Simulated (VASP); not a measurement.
Wanted: the native input for a VASP 6.6.1 run.

```
Task                   : single point
Functional             : PBEsol
Potentials or basis    : VASP PAW PBE potentials, release 64 (Y_sv)
Cutoff                 : 520 eV
k mesh                 : 16 × 16 × 16
Occupations            : gaussian, width 0.15 eV
Spin                   : no spin polarisation
Dipole correction      : no
Further INCAR settings : ALGO = Normal; EDIFF = 1e-06; NBANDS = 12
```

The structure of Y lies in POSCAR:

```
Y
1.0
    0.0000000000      2.4850000000      2.3918125000
    2.4850000000      0.0000000000      2.3918125000
    2.4850000000      2.4850000000      0.0000000000
Y
1
Direct
    0.0000000000      0.0000000000      0.0000000000
```

This cell differs from its parent crystal: strain -0.0375 x Voigt [0, 0, 1, 0, 0, 0].

One way to write it, as run:

INCAR

```
SYSTEM = Y
  ALGO = Normal
  EDIFF = 1E-6
  ENCUT = 520
  GGA = PS
  ISIF = 2
  ISMEAR = 0
  LASPH = .TRUE.
  LCHARG = .FALSE.
  LREAL = .FALSE.
  LWAVE = .FALSE.
  NBANDS = 12
  NELM = 60
  PREC = Accurate
  SIGMA = 0.15
```

KPOINTS

```
k-points
0
G
  16 16 16
  0 0 0
```

Potentials or basis: VASP PAW PBE potentials, release 64 (Y_sv).

Run with:

```console
$ cat potpaw_PBE.64/Y_sv/POTCAR > POTCAR
$ mpirun -np 1 vasp_std > vasp.out
```

It gave:

```yaml
Pressure: 1.8 GPa
Band_gap_on_the_k_mesh: zero (an odd number of electrons rules out a gap without spin polarisation)
```

Caveat: the cell differs from its parent crystal (strain -0.0375 x Voigt [0, 0, 1, 0, 0, 0]); the PAW data sets were made with another functional, which shifts forces and pressure a little.

Wall time 110 s on 1 thread of Intel Xeon 8481C, on a shared host, peak memory 0.29 GiB.
